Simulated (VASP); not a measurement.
The system is Co.

```
CELL_PARAMETERS angstrom
2.50740 0.00000 0.00000
-1.25370 2.17147 0.00000
0.00000 0.00000 4.06990
ATOMIC_POSITIONS crystal
Co 0.33333 0.66667 0.25000
Co 0.66667 0.33333 0.75000
```

- Program: VASP 6.6.1
- Task: relaxation of cell and atoms
- Functional: revPBE
- Dispersion: D3(BJ)
- Potentials or basis: VASP PAW PBE potentials, release 64 (Co_sv)
- Cutoff: 690 eV
- k mesh: 12 × 12 × 7
- Occupations: fermi-dirac, width 0.1 eV
- Spin: collinear spin, ferromagnetic start
- Starting moments: [2.5, 2.5] μB

At the start: pressure -12.7 GPa; volume 11.08 Å³/atom.

Q: How do energy, volume and symmetry change on relaxing?

A: Over 5 steps the energy falls by 27.5 meV/atom and the volume is 10.42 Å³/atom (-5.9 %); space group P6_3/mmc (No. 194, to 0.1 Å) before and after; moment 3.17 μB per cell.

Step by step:
```tsv
step	energy change (eV)	largest force (eV/Å)	pressure (GPa)	volume (Å³)
1	0.0000	0.0000	-12.73	22.16
2	0.0238	0.0000	19.27	19.45
3	-0.0549	0.0000	-0.16	20.87
4	-0.0549	0.0000	0.11	20.84
5	-0.0550	0.0000	0.12	20.84
```

Final structure:
```
Co
1.0
     2.46034    0.00000    0.00000
    -1.23017    2.13071    0.00000
     0.00000    0.00000    3.97603
Co
2
Cartesian
  0.0000 1.4205 0.9940
  1.2302 0.7102 2.9820
```

Caveat: the PAW data sets were made with another functional, which shifts forces and pressure a little.

Timing: the revPBE+D3(BJ) cell relaxation behind this (2 atoms in its input) needed 8.1 min of wall time on one MPI rank of Intel Xeon 6975P-C (Granite Rapids). The command was `mpirun -np 1 vasp_std > vasp.out`. The host was shared with other jobs, which can slow a run.
